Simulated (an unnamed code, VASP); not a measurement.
One calculation of Al, two programs

```
CELL_PARAMETERS angstrom
0.00000 2.19874 1.71502
2.19874 0.00000 1.71502
2.19874 2.19874 0.00000
ATOMIC_POSITIONS crystal
Al 0.00000 0.00000 0.00000
```

Alike in both runs: task single point; functional r2SCAN; k mesh 22 × 22 × 22; occupations gaussian, width 0.2 eV; no spin polarisation.

|  | VASP | unnamed code |
| --- | --- | --- |
| version | VASP 6.6.1 | unnamed code |
| potentials or method | VASP PAW PBE potentials, release 64 (Al) | scalar-relativistic, plane waves, PAW |
| plane-wave cutoff (eV) | 520 | 500 |
| valence electrons in the cell | 3 | 3 |

The unnamed code gave:

| Quantity | Value |
| --- | --- |
| gap on the k mesh at the Fermi level (eV) | none |
| pressure (GPa) | -1.9 |
| traceless stress, the component that is largest in VASP (GPa) | 3.16 |

Problem. What did VASP give for the same quantities?

Solution. gap on the k mesh at the Fermi level (eV): none; pressure (GPa): -2.2; traceless stress, the component that is largest in VASP (GPa): 3.16.

VASP's potentials were made for PBE, not for r2SCAN. A gap of «none» marks a metal or a gap that the smearing closes. The functional is the same, so the differences come from potentials, cutoffs and numerics.

How long it took:

- unnamed code: 16 s of wall time on 1 thread of an Intel Xeon at 2.5 GHz (Skylake/Cascade Lake), started by `dft run input.yaml --threads 1 --pin off --max-ram 2560MiB --backend cpu --events-out ev --progress --plain --runs-dir out`.

Each time is that of a single run on a host shared with other jobs, which can slow it. A run may also have computed things that aren't shown. The unnamed code was a development build. These times show the scale of the cost.
